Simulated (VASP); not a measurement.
# HfS2 in VASP: single point with PBE

Aim: the single point of HfS2 with PBE.

Program: VASP 6.6.1. These are calculated values, not measurements. Logs are shortened: lines on timing, memory, paths and dates and some standing lists are left out, and cuts for length are marked.

## 1. The cell of the first run

The cell holds a slab with vacuum, 3 atoms: a = 3.595 Å, b = 3.595 Å, c = 22.480 Å, α = 90.00°, β = 90.00°, γ = 120.00°.

## 2. Single point, PBE

Input file INCAR:

```
ALGO     = Normal         # electronic algorithm
DIPOL    = 0.5 0.5 0.400
EDIFF    = 1E-6           # SCF threshold, eV
ENCUT    = 400            # plane-wave cutoff, eV
GGA      = PE             # functional
GGA_COMPAT= F            
IDIPOL   = 3            
ISIF     = 2              # what is computed and relaxed
ISMEAR   = 0              # smearing method
LASPH    = T              # aspherical terms in the spheres
LCHARG   = T              # write CHGCAR
LDIPOL   = T            
LELF     = T              # ELF
LREAL    = F              # projectors in reciprocal space
LVACPOTAV= T            
LVHAR    = T            
LWAVE    = F              # write WAVECAR
NBANDS   = 18             # bands
NELM     = 120            # most SCF steps
NELMDL   = -8           
PREC     = Accurate       # precision mode
SIGMA    = 0.04           # smearing width, eV
```

Input file KPOINTS:

```
k-points
0
Gamma
  12 12 1
```

Input file POSCAR:

```
HfS2
1.0
    3.5953302845      0.0000000000      0.0000000000
   -1.7976651423      3.1136473614      0.0000000000
    0.0000000000      0.0000000000     22.4800000000
S Hf
2 1
Direct
    0.3333333333      0.6666666667      0.3349419198
    0.6666666667      0.3333333333      0.4652920735
    0.0000000000      0.0000000000      0.4000577156
```

Potentials or basis: VASP PAW PBE potentials, release 64 (S, Hf_pv).

Run with:

```
cat potpaw_PBE.64/S/POTCAR potpaw_PBE.64/Hf_pv/POTCAR > POTCAR
mpirun -np 1 vasp_std > vasp.out
```

OUTCAR:

```text
EDIFF = 1E-6
   ENCUT = 400
   GGA = PE
   ISIF = 2
   ISMEAR = 0
   LASPH = T
   LREAL = F
   NELM = 120
   NELMDL = -8
   PREC = Accurate

 ion  position               nearest neighbor table
   1  0.333  0.667  0.335-   3 2.54   3 2.54   3 2.54
   2  0.667  0.333  0.465-   3 2.54   3 2.54   3 2.54
   3  0.000  0.000  0.400-   1 2.54   1 2.54   1 2.54   2 2.54   2 2.54   2 2.54

  LATTYP: Found a hexagonal cell.
 ALAT       =     3.5953302845
 C/A-ratio  =     6.2525549035

  Lattice vectors:

 A1 = (   3.5953302845,   0.0000000000,   0.0000000000)
 A2 = (  -1.7976651423,   3.1136473614,   0.0000000000)
 A3 = (   0.0000000000,   0.0000000000,  22.4800000000)

Analysis of symmetry for initial positions (statically):
=====================================================================
 Subroutine PRICEL returns:
 Original cell was already a primitive cell.

 Routine SETGRP: Setting up the symmetry group for a
 hexagonal supercell.

 Subroutine GETGRP returns: Found  6 space group operations
 (whereof  6 operations were pure point group operations)
 out of a pool of 24 trial point group operations.

The static configuration has the point symmetry C_3v.

Analysis of symmetry for dynamics (positions and initial velocities):
=====================================================================
 Subroutine PRICEL returns:
 Original cell was already a primitive cell.

 Routine SETGRP: Setting up the symmetry group for a
 hexagonal supercell.

 Subroutine GETGRP returns: Found  6 space group operations
 (whereof  6 operations were pure point group operations)
 out of a pool of 24 trial point group operations.

The dynamic configuration has the point symmetry C_3v.

 Subroutine INISYM returns: Found  6 space group operations
 (whereof  6 operations are pure point group operations),
 and found     1 'primitive' translations

----------------------------------------------------------------------------------------

                                     Primitive cell

  volume of cell :     251.6544

  direct lattice vectors                    reciprocal lattice vectors
     3.595330285  0.000000000  0.000000000     0.278138563  0.160583374  0.000000000
    -1.797665142  3.113647361  0.000000000     0.000000000  0.321166749  0.000000000
     0.000000000  0.000000000 22.480000000     0.000000000  0.000000000  0.044483986

  length of vectors
     3.595330285  3.595330285 22.480000000     0.321166749  0.321166749  0.044483986

  position of ions in fractional coordinates (direct lattice)
     0.333333333  0.666666667  0.334941920
     0.666666667  0.333333333  0.465292074
     0.000000000  0.000000000  0.400057716

  ion indices of the primitive-cell ions
   primitive index   ion index
                 1           1
                 2           2
                 3           3

----------------------------------------------------------------------------------------

 KPOINTS: k-points

Automatic generation of k-mesh.
 Grid dimensions read from file:
 generate k-points for:   12   12    1

 Generating k-lattice:

  Cartesian coordinates                     Fractional coordinates (reciprocal lattice)
     0.023178214  0.013381948  0.000000000     0.083333333  0.000000000  0.000000000
     0.000000000  0.026763896  0.000000000     0.000000000  0.083333333  0.000000000
     0.000000000  0.000000000  0.044483986     0.000000000  0.000000000  1.000000000

  Length of vectors
     0.026763896  0.026763896  0.044483986

  Shift w.r.t. Gamma in fractional coordinates (k-lattice)
     0.000000000  0.000000000  0.000000000

 Subroutine IBZKPT returns following result:
 ===========================================

 Found     19 irreducible k-points:

 Following reciprocal coordinates:
            Coordinates               Weight
  0.000000  0.000000  0.000000      1.000000
  0.083333 -0.000000  0.000000      6.000000
  0.166667  0.000000  0.000000      6.000000
  0.250000  0.000000  0.000000      6.000000
  0.333333  0.000000  0.000000      6.000000
  0.416667 -0.000000  0.000000      6.000000
[... 11 lines left out ...]
  0.333333  0.250000  0.000000     12.000000
  0.333333  0.333333  0.000000      2.000000
   k-points           NKPTS =     19   k-points in BZ     NKDIM =     19   number of bands    NBANDS=     18
   number of dos      NEDOS =    301   number of ions     NIONS =      3
   total plane-waves  NPLWV =  86400
   dimension x,y,z NGX =    24 NGY =   24 NGZ =  150
   dimension x,y,z NGXF=    48 NGYF=   48 NGZF=  300
   ions per type =               2   1
   NGX,Y,Z   is equivalent  to a cutoff of  11.10, 11.10, 11.09 a.u.
   NGXF,Y,Z  is equivalent  to a cutoff of  22.19, 22.19, 22.19 a.u.
 SYSTEM =  unknown system
   PREC   = accura    normal or accurate (medium, high low for compatibility)
   ISTART =      0    job   : 0-new  1-cont  2-samecut
   ICHARG =      2    charge: 1-file 2-atom 10-const
   ISPIN  =      1    spin polarized calculation?
   LNONCOLLINEAR =      F non collinear calculations
   LSORBIT =      F    spin-orbit coupling
   LASPH  =      T    aspherical Exc in radial PAW
   ENCUT  =  400.0 eV  29.40 Ry    5.42 a.u.   5.86  5.86 36.66*2*pi/ulx,y,z
   NELM   =    120;   NELMIN=  2; NELMDL= -8     # of ELM steps
   EDIFF  = 0.1E-05   stopping-criterion for ELM
   LREAL  =      F    real-space projection
   EDIFFG = 0.1E-04   stopping-criterion for IOM
   NSW    =      0    number of steps for IOM
   IBRION =     -1    ionic relax: 0-MD 1-quasi-New 2-CG
   NFREE  =      0    steps in history (QN), initial steepest desc. (CG)
   ISIF   =      2    stress and relaxation
   ISYM   =      2    0-nonsym 1-usesym 2-fastsym
   POTIM  = 0.5000    time-step for ionic-motion
   TEBEG  =    0.0;   TEEND  =   0.0 temperature during run
   PSTRESS=    0.0 pullay stress
   NELECT =      22.0000    total number of electrons
   NUPDOWN=      -1.0000    fix difference up-down
   EMIN   =  10.00;   EMAX   =-10.00  energy-range for DOS
   EFERMI =   0.00;   METHOD = LEGACY
   ISMEAR =     0;   SIGMA  =   0.04  broadening in eV -4-tet -1-fermi 0-gaus
   EFERMI_NEDOS =   21; number of points for ismear=-14 and -15
   IALGO  =     38    algorithm
   IMIX   =      4    mixing-type and parameters
     AMIX     =   0.40;   BMIX     =  1.00
     AMIX_MAG =   1.60;   BMIX_MAG =  1.00
  volume/ion in A,a.u.               =      83.88       566.08
  Fermi-wavevector in a.u.,A,eV,Ry     =   0.726576  1.373029  7.182683  0.527912
  Thomas-Fermi vector in A             =   1.817583
   LORBIT       =      0    0 simple, 1 ext, 2 COOP (PROOUT), +10 PAW based schemes
   GGA     = PE    functional components
   LHFCALC =     F    Hartree Fock is set to
   AEXX    =    0.0000 exact exchange contribution
   IVDW    =     0    specifies the selected vdW correction
   LEPSILON=     F    determine dielectric tensor
   LRPA    =     F    only Hartree local field effects (RPA)
 non-spin polarized calculation
 Gauss-broadening in eV      SIGMA  =   0.04
  energy-cutoff  :      400.00
  volume of cell :      251.65
 maximum number of plane-waves:      4600
 NGX is ok and might be reduce to    24
   NGX = 11   NGY = 11   NGZ = 73

 dipolmoment           0.000000      0.000000     -0.000000 electrons x Angstroem

 number of electron      21.9999997 magnetization

 dipolmoment           0.000000      0.000000      0.000547 electrons x Angstroem

 Free energy of the ion-electron system (eV)
  ---------------------------------------------------
  ext. energy  EPLUGINS =         0.00000000
  ---------------------------------------------------
  free energy    TOTEN  =       -22.90989744 eV

  energy without entropy =      -22.90989744  energy(sigma->0) =      -22.90989744

 E-fermi :  -3.5654     XC(G=0):  -2.9899

 val. band max:       -3.7667581132   @ k =   0.0000   0.0000   0.0000
 cond. band min:      -2.6199828514   @ k =   0.5000   0.0000   0.0000
 fundamental gap:      1.1467752618
 Fermi energy:        -3.5654161482

 k-point     1 :       0.0000    0.0000    0.0000
  band No.  band energies     occupation
      1     -34.4149      2.00000
      2     -34.3005      2.00000
      3     -34.3005      2.00000
      4     -16.6885      2.00000
      5     -15.3007      2.00000
      6      -7.9779      2.00000
[... 10 lines left out ...]
     17       1.9164      0.00000
     18       2.1551      0.00000

 k-point     2 :       0.0833   -0.0000    0.0000
  band No.  band energies     occupation
      1     -34.4121      2.00000
      2     -34.3149      2.00000
      3     -34.3037      2.00000
      4     -16.6056      2.00000
      5     -15.3040      2.00000
      6      -7.8847      2.00000
[... 10 lines left out ...]
     17       1.8775      0.00000
     18       2.3218      0.00000

 k-point     3 :       0.1667    0.0000    0.0000
  band No.  band energies     occupation
      1     -34.4045      2.00000
      2     -34.3540      2.00000
      3     -34.3125      2.00000
      4     -16.3726      2.00000
      5     -15.3119      2.00000
      6      -7.6334      2.00000
[... 10 lines left out ...]
     17       2.3605      0.00000
     18       2.7339      0.00000

 k-point     4 :       0.2500    0.0000    0.0000
  band No.  band energies     occupation
      1     -34.4079      2.00000
      2     -34.3931      2.00000
      3     -34.3246      2.00000
      4     -16.0402      2.00000
      5     -15.3141      2.00000
      6      -7.4524      2.00000
[... 270 lines left out ...]
      4     -15.3053      2.00000
      5     -15.2880      2.00000
      6      -7.8048      2.00000
[... 10 lines left out ...]
     17       4.0870      0.00000
     18       4.3269      0.00000

 k-point    18 :       0.3333    0.2500    0.0000
  band No.  band energies     occupation
      1     -34.4724      2.00000
      2     -34.4115      2.00000
      3     -34.3690      2.00000
      4     -15.2866      2.00000
      5     -15.1491      2.00000
      6      -7.8869      2.00000
[... 10 lines left out ...]
     17       4.0848      0.00000
     18       4.5375      0.00000

 k-point    19 :       0.3333    0.3333    0.0000
  band No.  band energies     occupation
      1     -34.4464      2.00000
      2     -34.4462      2.00000
      3     -34.3677      2.00000
      4     -15.1952      2.00000
      5     -15.1848      2.00000
      6      -7.5533      2.00000
[... 10 lines left out ...]
     17       4.1574      0.00000
     18       5.3952      0.00000

------------------------ aborting loop because EDIFF is reached ----------------------------------------

  FORCE on cell =-STRESS in cart. coord.  units (eV):
  Direction    XX          YY          ZZ          XY          YZ          ZX
  --------------------------------------------------------------------------------------
  -------------------------------------------------------------------------------------
  Total        0.9580711      0.9580711      0.0233163     -0.0000000      0.0000000      0.0000000
  in kB        6.0996340      6.0996340      0.1484453     -0.0000000      0.0000000      0.0000000
  external PRESSURE =       4.1159045 kB  Pullay stress =       0.0000000 kB

 VOLUME and BASIS-vectors are now :
 -----------------------------------------------------------------------------
  energy-cutoff  :      400.00
  volume of cell :      251.65
      direct lattice vectors                 reciprocal lattice vectors
     3.595330285  0.000000000  0.000000000     0.278138563  0.160583374  0.000000000
    -1.797665142  3.113647361  0.000000000     0.000000000  0.321166749  0.000000000
     0.000000000  0.000000000 22.480000000     0.000000000  0.000000000  0.044483986

 POSITION                                       TOTAL-FORCE (eV/Angst)
 -----------------------------------------------------------------------------------
     -0.00000      2.07576      7.52949         0.000000     -0.000000     -0.029110
      1.79767      1.03788     10.45977        -0.000000     -0.000000      0.004772
      0.00000      0.00000      8.99330         0.000000      0.000000      0.024338
 -----------------------------------------------------------------------------------
    total drift:                               -0.000000     -0.000000      0.000134

  FREE ENERGIE OF THE ION-ELECTRON SYSTEM (eV)
  ---------------------------------------------------
  free  energy   TOTEN  =       -22.9098974351 eV

  energy  without entropy=      -22.9098974351  energy(sigma->0) =      -22.90989744

 vacuum level on the upper side and lower side of the slab         2.532         2.523
```

Run time: 1.7 min. Hardware: 1 thread of Intel Xeon 8481C, shared host; peak memory 0.28 GiB.

What came out:

```yaml
Free_energy: -22.9099 eV
Largest_force: 0.029 eV/Å
Band_gap_on_the_k_mesh: 1.15 eV (least direct gap 2.07 eV)
```

Forces on the atoms (eV/Å):
```
S    0.000  0.000 -0.029
S    0.000  0.000  0.005
Hf   0.000  0.000  0.024
```

Caveat: spin-orbit coupling is left out, which moves the levels of the heavy elements.
